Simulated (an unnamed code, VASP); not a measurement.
## One calculation of ZnO, two programs

```xyz
4
Lattice="3.2791 0.0000 0.0000 0.0000 5.2940 0.0000 0.0000 0.0000 16.9466" Properties=species:S:1:pos:R:3 pbc="T T T"
Zn    2.4593    0.4309    8.6359
Zn    0.8198    3.0779    8.3107
O     2.4593    2.2161    8.0375
O     0.8198    4.8631    8.9091
```

Alike in both runs: functional PBE; k mesh 9 × 6 × 1; occupations fermi-dirac, width 0.02 eV; no spin polarisation.

The unnamed code relaxed the structure, and its values are those at the end. VASP's run is a single point on that final structure, the one shown.

|  | VASP | unnamed code |
| --- | --- | --- |
| version | VASP 6.6.1 | unnamed code |
| potentials or method | VASP PAW PBE potentials, release 64 (Zn, O), cutoff 520 eV | all-electron LAPW, scalar-relativistic |

```tsv
	VASP	unnamed code	unnamed code less VASP
gap on the k mesh at the Fermi level (eV)	1.78	1.80	+0.019
rms of the force components (eV/Å)	0.023	0.001	-0.0215
```

The unnamed code ran all-electron here, and VASP with PAW potentials.

Cost of the runs:

|  | unnamed code | VASP |
| --- | --- | --- |
| wall time | 5.3 min | not given |
| run on | 1 thread | 1 core |
| processor | Intel Xeon Platinum 8488C (Sapphire Rapids) | Intel Xeon 6975P-C (Granite Rapids) |
| launch command | `dft run input.yaml --threads 1 --pin off --max-ram 3584MiB --backend cpu --events-out ev --progress --plain --runs-dir out` | `mpirun -np 1 vasp_std > vasp.out` |

Each run was timed once on a shared host, so it is rough. The unnamed code's time covers its whole relaxation, of 2 steps. The unnamed code was a development build.
